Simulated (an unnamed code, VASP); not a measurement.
**Two plane-wave programs on V**

Contents of INCAR:

```
ALGO     = Normal         # electronic algorithm
EDIFF    = 1E-8           # SCF threshold, eV
ENCUT    = 520            # plane-wave cutoff, eV
GGA      = PE             # functional
ISIF     = 2              # what is computed and relaxed
ISMEAR   = -1             # smearing method
ISPIN    = 2              # spin polarisation
LASPH    = True           # aspherical terms in the spheres
LCHARG   = False          # write CHGCAR
LEFG     = True         
LMAXMIX  = 4              # l up to which the mixer works
LORBIT   = 11             # projections on sites
LREAL    = False          # projectors in reciprocal space
LWAVE    = False          # write WAVECAR
MAGMOM   = 1.5 1.5        # initial moments
NBANDS   = 24             # bands
NELM     = 150            # most SCF steps
PREC     = Accurate       # precision mode
SIGMA    = 0.08           # smearing width, eV
```

The input KPOINTS:

```
k-points
0
Gamma
  10 10 10
```

The input POSCAR:

```
V
1.0
    0.0000000000      2.7782963117      2.7782963117
    2.7782963117      0.0000000000      2.7782963117
    2.7782963117      2.7782963117      0.0000000000
V
2
Direct
    0.0000000000      0.0000000000      0.0000000000
    0.2500000000      0.2500000000      0.2500000000
```

Input for the unnamed code:

```yaml
crystal:
  lattice:
    - [0.0, 2.7782963117, 2.7782963117]
    - [2.7782963117, 0.0, 2.7782963117]
    - [2.7782963117, 2.7782963117, 0.0]
  atoms:
    - { symbol: V, position: [0.0, 0.0, 0.0], spin: 1.5 }
    - { symbol: V, position: [0.25, 0.25, 0.25], spin: 1.5 }
magnetization:
  spin_polarized: true
kpoints:
  mp_grid: { grid: [10, 10, 10] }
scf:
  occupations: { method: fermi_dirac, width: 0.08 }
hamiltonian:
  xc: pbe
  pseudopotentials: { kind: paw }
output:
  forces: true
  stress: true
  eigenvalues: true
  efg: { contact_densities: true }
```

Change from the starting cell: volume scaled by 1.05, PAW files.

Alike in both runs: task electric field gradients; functional PBE; k mesh 10 × 10 × 10; occupations fermi-dirac, width 0.08 eV; collinear spin.

```csv
,VASP,unnamed code
version,VASP 6.6.1,unnamed code
potentials or method,"VASP PAW PBE potentials, release 64 (V_sv)","PAW with the unnamed code's default frozen-core files, scalar-relativistic"
plane-wave cutoff (eV),520,420
valence electrons in the cell,26,26
```

```csv
,VASP,unnamed code,unnamed code less VASP
pressure (GPa),-2.5,-2.7,-0.20
net moment per atom (μB),1.91,1.91,-0.003
size of the moment on the site where the two differ most (μB),1.72,1.48,-0.235
```

Site moments also hang on the region over which each program counts them.

Time and hardware:

- unnamed code: 5 s of wall time on 1 thread (processor not recorded), started by `dft run input.yaml --threads 1 --pin off --max-ram 3072MiB --backend cpu --events-out ev --progress --plain --runs-dir out`.

Each time is that of a single run on a shared host, so it is rough. A run may also have computed things that aren't shown. The unnamed code was a development build.
